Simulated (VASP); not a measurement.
# Se (P3_221) in VASP: notebook

Runs on Se. Level: PBEsol. Tasks: single point, relaxation of cell and atoms.

Program: VASP 6.6.1. These are calculated values, not measurements. Logs are shortened: lines on timing, memory, paths and dates and some standing lists are left out, and cuts for length are marked.

## 1. The cell of the first run

The structure is trigonal, space group P3_221 (No. 154). Conventional cell: a = 4.044 Å, b = 4.044 Å, c = 5.115 Å, α = 90.00°, β = 90.00°, γ = 120.00°. Within 3.2 Å of Se (site symmetry 2) lie 6 Se at 2.44 to 3.18 Å.

## 2. Single point, PBEsol

Contents of INCAR:

```
PREC = Accurate ; ENCUT = 520
EDIFF = 1E-7 ; ISMEAR = 0
SIGMA = 0.02 ; LREAL = False
LASPH = True ; NELM = 80
ALGO = Normal ; ISIF = 2
LWAVE = False ; LCHARG = False
GGA = PS ; NBANDS = 16
```

Contents of KPOINTS:

```
regular mesh
0
Gamma
  12 12 8
```

Contents of POSCAR:

```
Se
1.0
    4.0439509543      0.0000000000      0.0000000000
   -2.0219754772      3.5021642581      0.0000000000
    0.0000000000      0.0000000000      5.1151086294
Se
3
Direct
    0.2485638249      0.0000000000      0.1666666667
    0.0000000000      0.2485638249      0.8333333333
    0.7514361751      0.7514361751      0.5000000000
```

Potentials or basis: VASP PAW PBE potentials, release 64 (Se).

On the command line:

```bash
> cat potpaw_PBE.64/Se/POTCAR > POTCAR
> mpirun -np 1 vasp_std > vasp.out
```

OUTCAR:

```text
PREC = Accurate
   ENCUT = 520
   EDIFF = 1E-7
   ISMEAR = 0
   LREAL = False
   LASPH = True
   NELM = 80
   ISIF = 2
   GGA = PS

 ion  position               nearest neighbor table
   1  0.249  0.000  0.167-   3 2.44   2 2.44
   2  0.000  0.249  0.833-   3 2.44   1 2.44
   3  0.751  0.751  0.500-   1 2.44   2 2.44

  LATTYP: Found a hexagonal cell.
 ALAT       =     4.0439509543
 C/A-ratio  =     1.2648789976

  Lattice vectors:

 A1 = (   4.0439509543,   0.0000000000,   0.0000000000)
 A2 = (  -2.0219754772,   3.5021642581,   0.0000000000)
 A3 = (   0.0000000000,   0.0000000000,   5.1151086294)

Analysis of symmetry for initial positions (statically):
=====================================================================
 Subroutine PRICEL returns:
 Original cell was already a primitive cell.

 Routine SETGRP: Setting up the symmetry group for a
 hexagonal supercell.

 Subroutine GETGRP returns: Found  6 space group operations
 (whereof  2 operations were pure point group operations)
 out of a pool of 24 trial point group operations.

The static configuration has the point symmetry C_2 .
 The point group associated with its full space group is D_3 .

Analysis of symmetry for dynamics (positions and initial velocities):
=====================================================================
 Subroutine PRICEL returns:
 Original cell was already a primitive cell.

 Routine SETGRP: Setting up the symmetry group for a
 hexagonal supercell.

 Subroutine GETGRP returns: Found  6 space group operations
 (whereof  2 operations were pure point group operations)
 out of a pool of 24 trial point group operations.

The dynamic configuration has the point symmetry C_2 .
 The point group associated with its full space group is D_3 .

 Subroutine INISYM returns: Found  6 space group operations
 (whereof  2 operations are pure point group operations),
 and found     1 'primitive' translations

----------------------------------------------------------------------------------------

                                     Primitive cell

  volume of cell :      72.4431

  direct lattice vectors                    reciprocal lattice vectors
     4.043950954  0.000000000  0.000000000     0.247282920  0.142768860  0.000000000
    -2.021975477  3.502164258  0.000000000     0.000000000  0.285537721  0.000000000
     0.000000000  0.000000000  5.115108629     0.000000000  0.000000000  0.195499269

  length of vectors
     4.043950954  4.043950954  5.115108629     0.285537721  0.285537721  0.195499269

  position of ions in fractional coordinates (direct lattice)
     0.248563825  0.000000000  0.166666667
     0.000000000  0.248563825  0.833333333
     0.751436175  0.751436175  0.500000000

  ion indices of the primitive-cell ions
   primitive index   ion index
                 1           1
                 2           2
                 3           3

----------------------------------------------------------------------------------------

 KPOINTS: regular mesh

Automatic generation of k-mesh.
 Grid dimensions read from file:
 generate k-points for:   12   12    8

 Generating k-lattice:

  Cartesian coordinates                     Fractional coordinates (reciprocal lattice)
     0.020606910  0.011897405  0.000000000     0.083333333 -0.000000000  0.000000000
     0.000000000  0.023794810  0.000000000     0.000000000  0.083333333  0.000000000
     0.000000000  0.000000000  0.024437409     0.000000000  0.000000000  0.125000000

  Length of vectors
     0.023794810  0.023794810  0.024437409

  Shift w.r.t. Gamma in fractional coordinates (k-lattice)
     0.000000000  0.000000000  0.000000000

 Subroutine IBZKPT returns following result:
 ===========================================

 Found    131 irreducible k-points:

 Following reciprocal coordinates:
            Coordinates               Weight
  0.000000  0.000000  0.000000      1.000000
  0.083333  0.000000  0.000000      6.000000
  0.166667 -0.000000  0.000000      6.000000
  0.250000  0.000000  0.000000      6.000000
  0.333333 -0.000000  0.000000      6.000000
  0.416667 -0.000000  0.000000      6.000000
[... 16 lines left out ...]
  0.166667 -0.000000  0.125000      6.000000
  0.000000  0.166667  0.125000      6.000000
 [... further k-points ...]
   k-points           NKPTS =    131   k-points in BZ     NKDIM =    131   number of bands    NBANDS=     16
   number of dos      NEDOS =    301   number of ions     NIONS =      3
   total plane-waves  NPLWV =  36000
   dimension x,y,z NGX =    30 NGY =   30 NGZ =   40
   dimension x,y,z NGXF=    60 NGYF=   60 NGZF=   80
   ions per type =               3
   NGX,Y,Z   is equivalent  to a cutoff of  12.33, 12.33, 13.00 a.u.
   NGXF,Y,Z  is equivalent  to a cutoff of  24.67, 24.67, 26.00 a.u.
 SYSTEM =  unknown system
   PREC   = accura    normal or accurate (medium, high low for compatibility)
   ISTART =      0    job   : 0-new  1-cont  2-samecut
   ICHARG =      2    charge: 1-file 2-atom 10-const
   ISPIN  =      1    spin polarized calculation?
   LNONCOLLINEAR =      F non collinear calculations
   LSORBIT =      F    spin-orbit coupling
   LASPH  =      T    aspherical Exc in radial PAW
   ENCUT  =  520.0 eV  38.22 Ry    6.18 a.u.   7.52  7.52  9.51*2*pi/ulx,y,z
   NELM   =     80;   NELMIN=  2; NELMDL= -5     # of ELM steps
   EDIFF  = 0.1E-06   stopping-criterion for ELM
   LREAL  =      F    real-space projection
   EDIFFG = 0.1E-05   stopping-criterion for IOM
   NSW    =      0    number of steps for IOM
   IBRION =     -1    ionic relax: 0-MD 1-quasi-New 2-CG
   NFREE  =      0    steps in history (QN), initial steepest desc. (CG)
   ISIF   =      2    stress and relaxation
   ISYM   =      2    0-nonsym 1-usesym 2-fastsym
   POTIM  = 0.5000    time-step for ionic-motion
   TEBEG  =    0.0;   TEEND  =   0.0 temperature during run
   PSTRESS=    0.0 pullay stress
   NELECT =      18.0000    total number of electrons
   NUPDOWN=      -1.0000    fix difference up-down
   EMIN   =  10.00;   EMAX   =-10.00  energy-range for DOS
   EFERMI =   0.00;   METHOD = LEGACY
   ISMEAR =     0;   SIGMA  =   0.02  broadening in eV -4-tet -1-fermi 0-gaus
   EFERMI_NEDOS =   21; number of points for ismear=-14 and -15
   IALGO  =     38    algorithm
   IMIX   =      4    mixing-type and parameters
     AMIX     =   0.40;   BMIX     =  1.00
     AMIX_MAG =   1.60;   BMIX_MAG =  1.00
  volume/ion in A,a.u.               =      24.15       162.96
  Fermi-wavevector in a.u.,A,eV,Ry     =   1.029200  1.944907 14.412016  1.059253
  Thomas-Fermi vector in A             =   2.163236
   LORBIT       =      0    0 simple, 1 ext, 2 COOP (PROOUT), +10 PAW based schemes
   GGA     = PS    functional components
   LHFCALC =     F    Hartree Fock is set to
   AEXX    =    0.0000 exact exchange contribution
   IVDW    =     0    specifies the selected vdW correction
   LEPSILON=     F    determine dielectric tensor
   LRPA    =     F    only Hartree local field effects (RPA)
 non-spin polarized calculation
 Gauss-broadening in eV      SIGMA  =   0.02
  energy-cutoff  :      520.00
  volume of cell :       72.44
 maximum number of plane-waves:      1981
   NGX = 15   NGY = 15   NGZ = 19

 number of electron      18.0000000 magnetization

 Free energy of the ion-electron system (eV)
  ---------------------------------------------------
  ext. energy  EPLUGINS =         0.00000000
  ---------------------------------------------------
  free energy    TOTEN  =       -11.56077878 eV

  energy without entropy =      -11.56077878  energy(sigma->0) =      -11.56077878

 E-fermi :   3.9063     XC(G=0):  -9.6813

 val. band max:        3.7406133485   @ k =   0.4167   0.1667   0.5000
 cond. band min:       4.1926407864   @ k =   0.3333   0.3333   0.5000
 fundamental gap:      0.4520274379
 Fermi energy:         3.9063049503

 k-point     1 :       0.0000    0.0000    0.0000
  band No.  band energies     occupation
      1     -12.3425      2.00000
      2      -8.2325      2.00000
      3      -8.2325      2.00000
      4       0.0286      2.00000
      5       0.2703      2.00000
      6       0.2703      2.00000
[... 8 lines left out ...]
     15      10.5131      0.00000
     16      12.0455      0.00000

 k-point     2 :       0.0833    0.0000    0.0000
  band No.  band energies     occupation
      1     -12.2947      2.00000
      2      -8.2533      2.00000
      3      -8.2206      2.00000
      4      -0.3854      2.00000
      5       0.0411      2.00000
      6       0.2917      2.00000
[... 8 lines left out ...]
     15      10.8478      0.00000
     16      11.8765      0.00000

 k-point     3 :       0.1667   -0.0000    0.0000
  band No.  band energies     occupation
      1     -12.1565      2.00000
      2      -8.3253      2.00000
      3      -8.1872      2.00000
      4      -1.0215      2.00000
      5      -0.3539      2.00000
      6       0.1369      2.00000
[... 8 lines left out ...]
     15      11.4299      0.00000
     16      12.0254      0.00000

 k-point     4 :       0.2500    0.0000    0.0000
  band No.  band energies     occupation
      1     -11.9447      2.00000
      2      -8.4659      2.00000
      3      -8.1393      2.00000
      4      -1.5187      2.00000
      5      -0.7332      2.00000
      6      -0.0831      2.00000
[... 8 lines left out ...]
     15      11.9292      0.00000
     16      12.6408      0.00000
[... 324 lines left out ...]
 k-point    22 :       0.0000    0.0833    0.1250
  band No.  band energies     occupation
      1     -12.2237      2.00000
      2      -9.0771      2.00000
      3      -7.3983      2.00000
      4      -0.4351      2.00000
      5       0.0236      2.00000
      6       0.4088      2.00000
[... 8 lines left out ...]
     15      11.0758      0.00000
     16      11.2719      0.00000

 k-point    23 :       0.1667   -0.0000    0.1250
  band No.  band energies     occupation
      1     -12.0859      2.00000
      2      -9.0607      2.00000
      3      -7.4600      2.00000
      4      -0.9590      2.00000
      5      -0.6390      2.00000
      6       0.2538      2.00000
[... 8 lines left out ...]
     15      11.4227      0.00000
     16      12.2045      0.00000

 k-point    24 :       0.0000    0.1667    0.1250
  band No.  band energies     occupation
      1     -12.0875      2.00000
      2      -9.0342      2.00000
      3      -7.5075      2.00000
      4      -0.9694      2.00000
      5      -0.2349      2.00000
      6       0.1976      2.00000
[... 8 lines left out ...]
     15      11.3175      0.00000
     16      11.5370      0.00000

 [... further k-points ...]
[... 5 lines left out ...]
  --------------------------------------------------------------------------------------
  -------------------------------------------------------------------------------------
  Total        0.0428337      0.0428337      0.1255790     -0.0000000     -0.0000000      0.0000000
  in kB        0.9473248      0.9473248      2.7773473     -0.0000000     -0.0000000      0.0000000
  external PRESSURE =       1.5573323 kB  Pullay stress =       0.0000000 kB

 VOLUME and BASIS-vectors are now :
 -----------------------------------------------------------------------------
  energy-cutoff  :      520.00
  volume of cell :       72.44
      direct lattice vectors                 reciprocal lattice vectors
     4.043950954  0.000000000  0.000000000     0.247282920  0.142768860  0.000000000
    -2.021975477  3.502164258  0.000000000     0.000000000  0.285537721  0.000000000
     0.000000000  0.000000000  5.115108629     0.000000000  0.000000000  0.195499269

 POSITION                                       TOTAL-FORCE (eV/Angst)
 -----------------------------------------------------------------------------------
      1.00518      0.00000      0.85252         0.027844      0.000000     -0.000000
     -0.50259      0.87051      4.26259        -0.013922      0.024114      0.000000
      1.51939      2.63165      2.55755        -0.013922     -0.024114      0.000000
 -----------------------------------------------------------------------------------
    total drift:                               -0.000001     -0.000001      0.000000

  FREE ENERGIE OF THE ION-ELECTRON SYSTEM (eV)
  ---------------------------------------------------
  free  energy   TOTEN  =       -11.5607787776 eV

  energy  without entropy=      -11.5607787776  energy(sigma->0) =      -11.56077878
```

Wall time 2.1 min (1 thread of Intel Xeon 8481C, shared host); peak memory 0.26 GiB.

What came out:

- Free energy: -11.5608 eV
- Pressure: 0.2 GPa
- Largest force: 0.028 eV/Å
- Band gap on the k mesh: 0.45 eV

Forces in eV/Å, atoms in the order of the input:
```
Se   0.028  0.000  0.000
Se  -0.014  0.024  0.000
Se  -0.014 -0.024  0.000
```

Caveat: the PAW data sets were made with another functional, which shifts forces and pressure a little.

## 3. Relaxation of cell and atoms, PBEsol

This run uses another cell than the first one, of 24.48 Å³/atom.

Contents of INCAR:

```
  PREC = Accurate
  ENCUT = 600
  EDIFF = 1E-7
  ISMEAR = 0
  SIGMA = 0.02
  LREAL = False
  LASPH = True
  NELM = 80
  ALGO = Normal
  ISIF = 3
  LWAVE = False
  LCHARG = False
  GGA = PS
  IBRION = 2
  NSW = 70
  EDIFFG = -0.005
```

Contents of KPOINTS:

```
Automatic mesh
0
Gamma
  12 12 8
```

Contents of POSCAR:

```
Se
1.0
    4.0663877714      0.0000000000      0.0000000000
   -2.0331938857      3.5215951117      0.0000000000
    0.0000000000      0.0000000000      5.1281022030
Se
3
Direct
    0.2474441096      0.0000000000      0.1666666667
    0.0000000000      0.2474441096      0.8333333333
    0.7525558904      0.7525558904      0.5000000000
```

Potentials or basis: VASP PAW PBE potentials, release 64 (Se).

On the command line:

```bash
> cat potpaw_PBE.64/Se/POTCAR > POTCAR
> mpirun -np 1 vasp_std > vasp.out
```

It took 7.7 min on 1 thread of Intel Xeon 8481C, shared host; peak memory 0.3 GiB.

The run converged. Its results:

```yaml
Free_energy: -11.5612 eV
Relaxed_volume: 24.10 Å³/atom
Relaxed_cell: a = 4.035 Å, b = 4.035 Å, c = 5.128 Å, α = 90.00°, β = 90.00°, γ = 120.00°
Space_group_after_relaxing_to_0.1_Å: P3_221 (No. 154)
Energy_gained_by_relaxing: 0.4 meV/atom
Ionic_steps: 10
Pressure_after_relaxing: 0.0 GPa
Band_gap_on_the_k_mesh: 0.42 eV
```

The path:
```tsv
step	energy change (eV)	largest force (eV/Å)	pressure (GPa)	volume (Å³)
1	0.0000	0.0238	-0.47	73.44
2	-0.0003	0.0669	0.30	72.67
3	-0.0007	0.0287	-0.02	72.99
4	-0.0008	0.0244	-0.02	72.90
5	-0.0011	0.0119	-0.01	72.64
6	-0.0012	0.0119	0.03	72.12
7	-0.0013	0.0029	0.02	72.32
8	-0.0013	0.0068	-0.05	72.36
9	-0.0013	0.0059	-0.03	72.35
10	-0.0013	0.0019	0.01	72.31
```

Final structure:
```yaml
crystal:
  lattice:
    - [4.03518, 0.00000, 0.00000]
    - [-2.01759, 3.49457, 0.00000]
    - [0.00000, 0.00000, 5.12798]
  atoms:
    - { symbol: Se, position: [0.24943, 0.00000, 0.16667] }
    - { symbol: Se, position: [0.00000, 0.24943, 0.83333] }
    - { symbol: Se, position: [0.75057, 0.75057, 0.50000] }
```

Levels at points of the mesh, in eV from the valence-band top:
| k point | band 7 | band 8 | band 9 | band 10 | band 11 | band 12 |
| --- | --- | --- | --- | --- | --- | --- |
| (0.00, 0.00, 0.00) | -1.91 | -1.91 | -0.57 | 1.41 | 1.41 | 2.02 |
| (0.50, 0.00, 0.00) | -3.68 | -1.48 | -0.99 | 1.39 | 1.63 | 4.23 |
| (0.00, 0.00, 0.50) | -1.42 | -1.36 | -1.36 | 0.86 | 0.86 | 0.87 |
| (0.50, 0.00, 0.50) | -2.51 | -2.02 | -0.11 | 1.25 | 2.47 | 2.96 |

Caveat: the PAW data sets were made with another functional, which shifts forces and pressure a little.
